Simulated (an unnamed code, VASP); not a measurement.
**Two plane-wave programs on Al4Ru**

```
Ru Al
1.0
     5.12878    0.00000    0.00000
     2.56439   -8.65818    0.00000
     0.91371    0.00000   -4.99953
Ru Al
3 12
Cartesian
  2.3559 -2.3680 -0.9554
  4.9203 -6.2902 -0.9554
  4.7406 0.0000 -4.2521
  1.3661 0.0000 -0.0240
  3.5013 0.0000 -1.8233
  4.8566 -2.0485 -0.3855
  2.2922 -6.6097 -0.3855
  3.5680 -2.1247 -3.3782
  6.1324 -6.5335 -3.3782
  1.0106 -1.3247 -2.7207
  3.5750 -7.3335 -2.7207
  5.8956 -4.0451 -2.1893
  3.3312 -4.6131 -2.1893
  7.1993 -4.2633 -4.6196
  4.6349 -4.3949 -4.6196
```

Alike in both runs: task single point; functional r2SCAN; k mesh 4 × 4 × 4; occupations fermi-dirac, width 0.0388 eV; no spin polarisation.

```csv
,VASP,unnamed code
version,VASP 6.6.1,unnamed code
potentials or method,"VASP PAW PBE potentials, release 64 (Ru_pv, Al)",PAW plane waves
plane-wave cutoff (eV),520,500
valence electrons in the cell,78,84
```

```tsv
	VASP	unnamed code	unnamed code less VASP
pressure (GPa)	1.0	1.2	+0.19
rms of the force components (eV/Å)	0.235	0.233	-0.0023
```

VASP's potentials were made for PBE, not for r2SCAN. VASP's potentials hold 78 valence electrons a cell and the unnamed code's 84, so a difference there can come from the potentials and not from the codes.
